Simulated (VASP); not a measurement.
Set up this calculation in VASP 6.6.1, as the native input.

* Task: single point
* Functional: PBE
* Potentials or basis: VASP PAW PBE potentials, release 64 (Mn_pv, Pr, Ti_sv)
* Cutoff: 600 eV
* k mesh: 6 × 6 × 6
* Occupations: fermi-dirac, width 0.1 eV
* Spin: no spin polarisation
* Dipole correction: no
* Further INCAR settings: ALGO = Normal; EDIFF = 1e-06; NBANDS = 33

The structure of PrTi2Mn lies in POSCAR:

```
PrTi2Mn
1.0
    2.1444795400      3.7143433600      0.0000000000
   -2.1444795400      3.7143433600      0.0000000000
    0.0000000000     -2.4762292500      5.3306516100
Mn Pr Ti
1 1 2
Direct
    0.5000000000      0.5000000000      0.5000000000
    0.0000000000      0.0000000000      0.0000000000
    0.1888000000      0.1888000000      0.5664000000
    0.8112000000      0.8112000000      0.4336000000
```

The input as run:

INCAR

```
  PREC = Accurate
  ENCUT = 600
  EDIFF = 1E-6
  ISMEAR = -1
  SIGMA = 0.1
  LREAL = False
  LASPH = True
  NELM = 200
  ALGO = Normal
  ISIF = 2
  LWAVE = False
  LCHARG = False
  GGA = PE
  NBANDS = 33
  GGA_COMPAT = False
  LMAXMIX = 6
```

KPOINTS

```
regular mesh
0
Gamma
  6 6 6
```

Potentials or basis: VASP PAW PBE potentials, release 64 (Mn_pv, Pr, Ti_sv).

Launch:

```bash
$ cat potpaw_PBE.64/Mn_pv/POTCAR potpaw_PBE.64/Pr/POTCAR potpaw_PBE.64/Ti_sv/POTCAR > POTCAR
$ mpirun -np 1 vasp_std > vasp.out
```

It gave:

- Pressure: 1.2 GPa
- Largest force: 1.764 eV/Å
- Band gap on the k mesh: zero (band 25 reaches 6.80 eV, above the bottom of band 26 at 6.69 eV)

Caveat: spin-orbit coupling is left out, which moves the levels of the heavy elements; without U or exact exchange the f levels are misplaced, which can close gaps and shift moments and volumes; forces of over 1 eV/Å act on the atoms, so gaps and moduli don't describe the material at rest.

Wall time 6.5 min on 1 thread of AMD EPYC 7R43 64-Core Processor (Zen 3) (shared host), peak memory 0.27 GiB.
